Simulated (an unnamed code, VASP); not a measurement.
**Ti3W2 in VASP and in the unnamed code**

```
CELL_PARAMETERS angstrom
2.84726 0.00000 0.00000
-1.42363 2.46580 0.00000
0.00000 0.00000 23.81644
ATOMIC_POSITIONS crystal
Ti 0.33333 0.66667 0.04947
Ti 0.33333 0.66667 0.25000
Ti 0.33333 0.66667 0.45053
Ti 0.66667 0.33333 0.95053
Ti 0.66667 0.33333 0.54947
Ti 0.66667 0.33333 0.75000
W 0.33333 0.66667 0.85005
W 0.33333 0.66667 0.64995
W 0.66667 0.33333 0.14995
W 0.66667 0.33333 0.35005
```

Alike in both runs: functional PBE; k mesh 6 × 6 × 1; occupations gaussian, width 0.1 eV; no spin polarisation.

The unnamed code relaxed the structure, and its values are those at the end. VASP's run is a single point on that final structure, the one shown.

```csv
,VASP,unnamed code
version,VASP 6.6.1,unnamed code
potentials or method,"VASP PAW PBE potentials, release 64 (Ti_sv, W_sv)","scalar-relativistic, plane waves, PAW"
plane-wave cutoff (eV),550,420
valence electrons in the cell,128,128
```

```tsv
	VASP	unnamed code	unnamed code less VASP
gap on the k mesh at the Fermi level (eV)	none	none	-
pressure (GPa)	0.0	0.1	+0.05
rms of the force components (eV/Å)	0.004	0.002	-0.0017
```

A gap of «none» marks a metal or a gap that the smearing closes.

The k mesh is coarse, so the values compare programs but aren't converged. Neither program's run includes spin-orbit coupling.

Cost of the runs:

|  | VASP | unnamed code |
| --- | --- | --- |
| wall time | not given | 107 s |
| run on | 4 cores (one MPI rank each) | 1 thread |
| processor | Intel Xeon 6975P-C (Granite Rapids) | Intel Xeon at 2.5 GHz (Skylake/Cascade Lake) |
| launch command | `mpirun -np 4 vasp_std > vasp.out` | `dft run input.yaml --threads 1 --pin off --max-ram 2560MiB --backend cpu --events-out ev --progress --plain --runs-dir out` |

Each time is that of a single run on a shared host, so it is rough. The unnamed code's time covers its whole relaxation, of 6 steps. The unnamed code was a development build. These times show the scale of the cost.
